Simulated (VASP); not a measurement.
# FePt (P4/mmm) in VASP: a series of runs

FePt is run at these levels: PBE; tasks: single point.

Everything below comes from runs of VASP 6.6.1. Logs are shortened: lines on timing, memory, paths and dates and some standing lists are left out, and cuts for length are marked.

**1. The cell of the first run**

The structure is tetragonal, space group P4/mmm (No. 123). The conventional cell has a = 2.759 Å, b = 2.759 Å, c = 3.769 Å, α = 90.00°, β = 90.00°, γ = 90.00°. Fe (site symmetry 4/mmm) has 8 Pt at 2.71 Å and 4 Fe at 2.76 Å within 3.6 Å. Within 3.6 Å of Pt (site symmetry 4/mmm) lie 8 Fe at 2.71 Å and 4 Pt at 2.76 Å.

**2. Single point, PBE, collinear spin, ferromagnetic start**

Input file INCAR:

```
SYSTEM = FePt
  PREC = Accurate
  ENCUT = 520
  EDIFF = 1E-6
  ISMEAR = -1
  SIGMA = 0.05
  LREAL = .FALSE.
  LASPH = .TRUE.
  NELM = 150
  ALGO = Normal
  ISIF = 2
  LWAVE = .FALSE.
  LCHARG = .FALSE.
  ISPIN = 2
  MAGMOM = 4.5 0
  LORBIT = 11
  LMAXMIX = 4
  GGA = PE
  NBANDS = 20
```

Input file KPOINTS:

```
regular mesh
0
G
  8 8 6
  0 0 0
```

Input file POSCAR:

```
FePt
1.0
    2.7593396363      0.0000000000      0.0000000000
    0.0000000000      2.7593396363      0.0000000000
    0.0000000000      0.0000000000      3.7689529822
Fe Pt
1 1
Direct
    0.0000000000      0.0000000000      0.0000000000
    0.5000000000      0.5000000000      0.5000000000
```

Potentials or basis: VASP PAW PBE potentials, release 64 (Fe, Pt).

Launch:

```
cat potpaw_PBE.64/Fe/POTCAR potpaw_PBE.64/Pt/POTCAR > POTCAR
mpirun -np 1 vasp_std > vasp.out
```

OUTCAR:

```text
SYSTEM = FePt
   PREC = Accurate
   ENCUT = 520
   EDIFF = 1E-6
   ISMEAR = -1
   LREAL = .FALSE.
   LASPH = .TRUE.
   NELM = 150
   ISIF = 2
   ISPIN = 2
   LORBIT = 11
   GGA = PE

 ion  position               nearest neighbor table
   1  0.000  0.000  0.000-   2 2.71   2 2.71   2 2.71   2 2.71   2 2.71   2 2.71   2 2.71   2 2.71

   2  0.500  0.500  0.500-   1 2.71   1 2.71   1 2.71   1 2.71   1 2.71   1 2.71   1 2.71   1 2.71

  LATTYP: Found a simple tetragonal cell.
 ALAT       =     2.7593396363
 C/A-ratio  =     1.3658894804

  Lattice vectors:

 A1 = (   2.7593396363,   0.0000000000,   0.0000000000)
 A2 = (   0.0000000000,   2.7593396363,   0.0000000000)
 A3 = (   0.0000000000,   0.0000000000,   3.7689529822)

Analysis of symmetry for initial positions (statically):
=====================================================================
 Subroutine PRICEL returns:
 Original cell was already a primitive cell.

 Routine SETGRP: Setting up the symmetry group for a
 simple tetragonal supercell.

 Subroutine GETGRP returns: Found 16 space group operations
 (whereof 16 operations were pure point group operations)
 out of a pool of 16 trial point group operations.

The static configuration has the point symmetry D_4h.

Analysis of symmetry for dynamics (positions and initial velocities):
=====================================================================
 Subroutine PRICEL returns:
 Original cell was already a primitive cell.

 Routine SETGRP: Setting up the symmetry group for a
 simple tetragonal supercell.

 Subroutine GETGRP returns: Found 16 space group operations
 (whereof 16 operations were pure point group operations)
 out of a pool of 16 trial point group operations.

The dynamic configuration has the point symmetry D_4h.

Analysis of structural, dynamic, and magnetic symmetry:
=====================================================================
 Subroutine PRICEL returns:
 Original cell was already a primitive cell.

 Routine SETGRP: Setting up the symmetry group for a
 simple tetragonal supercell.

 Subroutine GETGRP returns: Found 16 space group operations
 (whereof 16 operations were pure point group operations)
 out of a pool of 16 trial point group operations.

The overall configuration has the point symmetry D_4h.

 Subroutine INISYM returns: Found 16 space group operations
 (whereof 16 operations are pure point group operations),
 and found     1 'primitive' translations

----------------------------------------------------------------------------------------

                                     Primitive cell

  volume of cell :      28.6966

  direct lattice vectors                    reciprocal lattice vectors
     2.759339636  0.000000000  0.000000000     0.362405551  0.000000000  0.000000000
     0.000000000  2.759339636  0.000000000     0.000000000  0.362405551  0.000000000
     0.000000000  0.000000000  3.768952982     0.000000000  0.000000000  0.265325677

  length of vectors
     2.759339636  2.759339636  3.768952982     0.362405551  0.362405551  0.265325677

  position of ions in fractional coordinates (direct lattice)
     0.000000000  0.000000000  0.000000000
     0.500000000  0.500000000  0.500000000

  ion indices of the primitive-cell ions
   primitive index   ion index
                 1           1
                 2           2

----------------------------------------------------------------------------------------

 KPOINTS: regular mesh

Automatic generation of k-mesh.
 Grid dimensions read from file:
 generate k-points for:    8    8    6

 Generating k-lattice:

  Cartesian coordinates                     Fractional coordinates (reciprocal lattice)
     0.045300694  0.000000000  0.000000000     0.125000000  0.000000000  0.000000000
     0.000000000  0.045300694  0.000000000     0.000000000  0.125000000  0.000000000
     0.000000000  0.000000000  0.044220946     0.000000000  0.000000000  0.166666667

  Length of vectors
     0.045300694  0.045300694  0.044220946

  Shift w.r.t. Gamma in fractional coordinates (k-lattice)
     0.000000000  0.000000000  0.000000000

 Subroutine IBZKPT returns following result:
 ===========================================

 Found     60 irreducible k-points:

 Following reciprocal coordinates:
            Coordinates               Weight
  0.000000  0.000000  0.000000      1.000000
  0.125000  0.000000  0.000000      4.000000
  0.250000  0.000000  0.000000      4.000000
  0.375000  0.000000  0.000000      4.000000
  0.500000  0.000000  0.000000      2.000000
  0.125000  0.125000  0.000000      4.000000
[... 16 lines left out ...]
  0.375000  0.125000  0.166667     16.000000
  0.500000  0.125000  0.166667      8.000000
 [... further k-points ...]
   k-points           NKPTS =     60   k-points in BZ     NKDIM =     60   number of bands    NBANDS=     20
   number of dos      NEDOS =    301   number of ions     NIONS =      2
   total plane-waves  NPLWV =  16128
   dimension x,y,z NGX =    24 NGY =   24 NGZ =   28
   dimension x,y,z NGXF=    48 NGYF=   48 NGZF=   56
   ions per type =               1   1
   NGX,Y,Z   is equivalent  to a cutoff of  14.46, 14.46, 12.35 a.u.
   NGXF,Y,Z  is equivalent  to a cutoff of  28.92, 28.92, 24.70 a.u.
 SYSTEM =  FePt
   PREC   = accura    normal or accurate (medium, high low for compatibility)
   ISTART =      0    job   : 0-new  1-cont  2-samecut
   ICHARG =      2    charge: 1-file 2-atom 10-const
   ISPIN  =      2    spin polarized calculation?
   LNONCOLLINEAR =      F non collinear calculations
   LSORBIT =      F    spin-orbit coupling
   LASPH  =      T    aspherical Exc in radial PAW
   ENCUT  =  520.0 eV  38.22 Ry    6.18 a.u.   5.13  5.13  7.01*2*pi/ulx,y,z
   NELM   =    150;   NELMIN=  2; NELMDL= -5     # of ELM steps
   EDIFF  = 0.1E-05   stopping-criterion for ELM
   LREAL  =      F    real-space projection
   EDIFFG = 0.1E-04   stopping-criterion for IOM
   NSW    =      0    number of steps for IOM
   IBRION =     -1    ionic relax: 0-MD 1-quasi-New 2-CG
   NFREE  =      0    steps in history (QN), initial steepest desc. (CG)
   ISIF   =      2    stress and relaxation
   ISYM   =      2    0-nonsym 1-usesym 2-fastsym
   POTIM  = 0.5000    time-step for ionic-motion
   TEBEG  =    0.0;   TEEND  =   0.0 temperature during run
   PSTRESS=    0.0 pullay stress
   NELECT =      18.0000    total number of electrons
   NUPDOWN=      -1.0000    fix difference up-down
   EMIN   =  10.00;   EMAX   =-10.00  energy-range for DOS
   EFERMI =   0.00;   METHOD = LEGACY
   ISMEAR =    -1;   SIGMA  =   0.05  broadening in eV -4-tet -1-fermi 0-gaus
   EFERMI_NEDOS =   21; number of points for ismear=-14 and -15
   IALGO  =     38    algorithm
   IMIX   =      4    mixing-type and parameters
     AMIX     =   0.40;   BMIX     =  1.00
     AMIX_MAG =   1.60;   BMIX_MAG =  1.00
  volume/ion in A,a.u.               =      14.35        96.83
  Fermi-wavevector in a.u.,A,eV,Ry     =   1.401378  2.648221 26.719945  1.963861
  Thomas-Fermi vector in A             =   2.524245
   LORBIT       =     11    0 simple, 1 ext, 2 COOP (PROOUT), +10 PAW based schemes
   GGA     = PE    functional components
   LHFCALC =     F    Hartree Fock is set to
   AEXX    =    0.0000 exact exchange contribution
   IVDW    =     0    specifies the selected vdW correction
   LEPSILON=     F    determine dielectric tensor
   LRPA    =     F    only Hartree local field effects (RPA)
 spin polarized calculation
  energy-cutoff  :      520.00
  volume of cell :       28.70
 maximum number of plane-waves:       788
 NGX is ok and might be reduce to    24

 number of electron      17.9999998 magnetization       3.3843555

 Free energy of the ion-electron system (eV)
  ---------------------------------------------------
  ext. energy  EPLUGINS =         0.00000000
  ---------------------------------------------------
  free energy    TOTEN  =       -14.81597948 eV

  energy without entropy =      -14.80603272  energy(sigma->0) =      -14.81100610

 E-fermi :   8.0973     XC(G=0): -12.8332

 val. band max:        8.0838089023   @ k =   0.1250   0.0000   0.1667
 cond. band min:       8.1253885941   @ k =   0.5000   0.0000   0.1667
 fundamental gap:      0.0415796918
 Fermi energy:         8.0973177919

 spin component 1

 k-point     1 :       0.0000    0.0000    0.0000
  band No.  band energies     occupation
      1      -1.1119      1.00000
      2       2.0966      1.00000
      3       2.2960      1.00000
      4       4.7841      1.00000
      5       4.7841      1.00000
      6       5.2485      1.00000
[... 12 lines left out ...]
     19      29.3934      0.00000
     20      29.3934      0.00000
[... 507 lines left out ...]
 k-point    24 :       0.5000    0.1250    0.1667
  band No.  band energies     occupation
      1       2.6034      1.00000
      2       2.7946      1.00000
      3       3.9903      1.00000
      4       4.0687      1.00000
      5       4.6061      1.00000
      6       4.9860      1.00000
[... 12 lines left out ...]
     19      27.7111      0.00000
     20      29.5625      0.00000

 [... further k-points ...]

 spin component 2

 k-point     1 :       0.0000    0.0000    0.0000
  band No.  band energies     occupation
      1      -0.9689      1.00000
      2       2.7053      1.00000
      3       2.7252      1.00000
      4       5.9377      1.00000
      5       5.9377      1.00000
      6       7.4357      1.00000
[... 12 lines left out ...]
     19      29.5006      0.00000
     20      29.5006      0.00000
[... 507 lines left out ...]
 k-point    24 :       0.5000    0.1250    0.1667
  band No.  band energies     occupation
      1       2.9376      1.00000
      2       3.2198      1.00000
      3       4.4190      1.00000
      4       4.5602      1.00000
      5       5.6741      1.00000
      6       6.5106      1.00000
[... 12 lines left out ...]
     19      28.2108      0.00000
     20      29.5711      0.00000

 [... further k-points ...]

------------------------ aborting loop because EDIFF is reached ----------------------------------------

  FORCE on cell =-STRESS in cart. coord.  units (eV):
  Direction    XX          YY          ZZ          XY          YZ          ZX
  --------------------------------------------------------------------------------------
  -------------------------------------------------------------------------------------
  Total       -0.8962411     -0.8962411     -0.7391045      0.0000000      0.0000000     -0.0000000
  in kB      -50.0385149    -50.0385149    -41.2653377      0.0000000      0.0000000     -0.0000000
  external PRESSURE =     -47.1141225 kB  Pullay stress =       0.0000000 kB

 VOLUME and BASIS-vectors are now :
 -----------------------------------------------------------------------------
  energy-cutoff  :      520.00
  volume of cell :       28.70
      direct lattice vectors                 reciprocal lattice vectors
     2.759339636  0.000000000  0.000000000     0.362405551  0.000000000  0.000000000
     0.000000000  2.759339636  0.000000000     0.000000000  0.362405551  0.000000000
     0.000000000  0.000000000  3.768952982     0.000000000  0.000000000  0.265325677

 POSITION                                       TOTAL-FORCE (eV/Angst)
 -----------------------------------------------------------------------------------
      0.00000      0.00000      0.00000         0.000000      0.000000      0.000000
      1.37967      1.37967      1.88448         0.000000      0.000000      0.000000
 -----------------------------------------------------------------------------------
    total drift:                                0.000000      0.000000     -0.000000

  FREE ENERGIE OF THE ION-ELECTRON SYSTEM (eV)
  ---------------------------------------------------
  free  energy   TOTEN  =       -14.8159794766 eV

  energy  without entropy=      -14.8060327194  energy(sigma->0) =      -14.81100610

 total charge

# of ion       s       p       d       tot
------------------------------------------
    1        0.396   0.423   6.086   6.905
    2        0.696   0.617   8.036   9.349
--------------------------------------------------
tot          1.091   1.040  14.122  16.254

 magnetization (x)

# of ion       s       p       d       tot
------------------------------------------
    1        0.006  -0.003   3.001   3.004
    2       -0.024  -0.061   0.446   0.361
--------------------------------------------------
tot         -0.019  -0.064   3.448   3.364
```

Wall time 61 s (1 thread of Intel Xeon (Emerald Rapids), shared host); peak memory 0.19 GiB.

What came out:

| Quantity | Value |
| --- | --- |
| Free energy | -14.8160 eV |
| Pressure | -4.7 GPa |
| Net moment | 3.38 μB per cell |
| Site moments | Fe +3.00; Pt +0.36 μB |
| Valence electrons inside the program's atomic spheres | Fe 6.91; Pt 9.35 |

Caveat: the cell stands under tension; spin-orbit coupling is left out, which moves the levels of the heavy elements.

**3. Single point, PBE, collinear spin, ferromagnetic start**

This run uses another cell than the first one, of 14.62 Å³/atom.

Input file INCAR:

```
SYSTEM = FePt
  PREC = Accurate
  ENCUT = 520
  EDIFF = 1E-6
  ISMEAR = -1
  SIGMA = 0.05
  LREAL = .False.
  LASPH = .True.
  NELM = 150
  ALGO = Normal
  ISIF = 2
  LWAVE = .False.
  LCHARG = .True.
  ISPIN = 2
  MAGMOM = 4.5 0
  LORBIT = 11
  LMAXMIX = 4
  GGA = PE
  LELF = .True.
  LVHAR = .True.
  NBANDS = 20
```

Input file KPOINTS:

```
Automatic mesh
0
Gamma
  8 8 6
  0 0 0
```

Input file POSCAR:

```
FePt
1.0
    2.7769155219      0.0000000000      0.0000000000
    0.0000000000      2.7769155219      0.0000000000
    0.0000000000      0.0000000000      3.7929596994
Fe Pt
1 1
Direct
    0.0000000000      0.0000000000      0.0000000000
    0.5000000000      0.5000000000      0.5000000000
```

Potentials or basis: VASP PAW PBE potentials, release 64 (Fe, Pt).

Launch:

```
cat potpaw_PBE.64/Fe/POTCAR potpaw_PBE.64/Pt/POTCAR > POTCAR
mpirun -np 1 vasp_std > vasp.out
```

Run time: 61 s. Hardware: 1 thread of Intel Xeon (Emerald Rapids), shared host; peak memory 0.2 GiB.

Results (log left out):

* Free energy: -14.7942 eV
* Pressure: -8.0 GPa
* Net moment: 3.40 μB per cell
* Site moments: Fe +3.03; Pt +0.36 μB
* Valence electrons inside the program's atomic spheres: Fe 6.87; Pt 9.31

Stress tensor (GPa, compression positive):
```
-8.31  0.00  0.00
 0.00 -8.31  0.00
 0.00  0.00 -7.48
```

Levels at points of the mesh, in eV from the Fermi level:
Spin up:
```csv
k point,band 8,band 9,band 10,band 11,band 12,band 13,band 14,band 15
"(0.00, 0.00, 0.00)",-1.93,-0.52,-0.49,-0.49,2.30,9.13,11.34,11.34
"(0.50, 0.00, 0.00)",-2.43,-2.21,-1.49,-0.02,1.86,10.13,10.14,11.92
"(0.50, 0.50, 0.00)",-0.60,-0.60,0.48,1.65,1.65,7.07,9.36,10.66
"(0.00, 0.00, 0.50)",-2.36,-1.98,-1.98,-1.95,-0.76,15.34,15.40,15.71
"(0.50, 0.00, 0.50)",-0.92,-0.58,-0.47,-0.43,-0.31,4.30,6.30,16.12
"(0.50, 0.50, 0.50)",-1.62,-1.21,0.49,6.60,6.60,7.30,7.89,8.04
```
Spin down:
| k point | band 5 | band 6 | band 7 | band 8 | band 9 | band 10 | band 11 | band 12 |
| --- | --- | --- | --- | --- | --- | --- | --- | --- |
| (0.00, 0.00, 0.00) | -2.12 | -0.67 | -0.63 | 0.63 | 1.63 | 1.63 | 1.66 | 2.49 |
| (0.50, 0.00, 0.00) | -2.20 | -1.23 | -0.95 | -0.68 | 0.62 | 0.78 | 2.21 | 2.45 |
| (0.50, 0.50, 0.00) | 0.89 | 1.21 | 1.61 | 1.67 | 1.70 | 1.70 | 1.79 | 1.79 |
| (0.00, 0.00, 0.50) | -1.72 | -1.72 | -1.19 | -0.50 | 0.30 | 0.54 | 0.54 | 1.44 |
| (0.50, 0.00, 0.50) | -2.01 | -0.33 | -0.29 | -0.21 | 0.89 | 1.47 | 1.54 | 1.61 |
| (0.50, 0.50, 0.50) | -1.34 | -1.14 | -1.14 | 0.85 | 0.90 | 1.67 | 7.31 | 7.31 |

Caveat: the cell stands under tension; spin-orbit coupling is left out, which moves the levels of the heavy elements.
